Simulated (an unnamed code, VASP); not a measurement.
One calculation of ZnGe2P6, two programs

```xyz
9
Lattice="3.6186 2.0892 3.2691 -3.6186 2.0892 3.2691 0.0000 -4.1784 3.2691" Properties=species:S:1:pos:R:3 pbc="T T T"
Ge    0.0000    0.0000    2.5664
Ge    0.0000    0.0000    7.2409
P     1.8929   -1.0929    5.9654
P     0.0000    2.1857    5.9654
P    -1.8929   -1.0929    5.9654
P    -1.8929    1.0929    3.8419
P     1.8929    1.0929    3.8419
P     0.0000   -2.1857    3.8419
Zn    0.0000    0.0000    4.9036
```

Alike in both runs: task single point; functional PBE; dispersion D3(BJ); k mesh 3 × 3 × 3; occupations gaussian, width 0.1 eV; no spin polarisation.

```csv
,VASP,unnamed code
version,VASP 6.6.1,unnamed code
potentials or method,"VASP PAW PBE potentials, release 64 (Ge_d, P, Zn)","scalar-relativistic, plane waves, PAW"
plane-wave cutoff (eV),520,420
valence electrons in the cell,70,70
```

```tsv
	VASP	unnamed code	unnamed code less VASP
gap on the k mesh at the Fermi level (eV)	none	none	-
pressure (GPa)	5.8	5.9	+0.03
traceless stress, the component that is largest in VASP (GPa)	7.31	7.19	-0.120
rms of the force components (eV/Å)	0.922	0.907	-0.0155
```

Atom by atom the forces differ by 0.021 eV/Å (rms over components). A gap of «none» marks a metal or a gap that the smearing closes.

The k mesh is coarse, so the values compare programs but aren't converged.

How long it took:

- unnamed code: 2.4 s of wall time on 2 threads of an Arm Neoverse V1, started by `dft run input.yaml --threads 2 --pin off --max-ram 5120MiB --backend cpu --events-out ev --progress --plain --runs-dir out`.

Each time is that of a single run on a shared host, so it is rough. A time includes anything else that the run computed. The unnamed code was a development build.
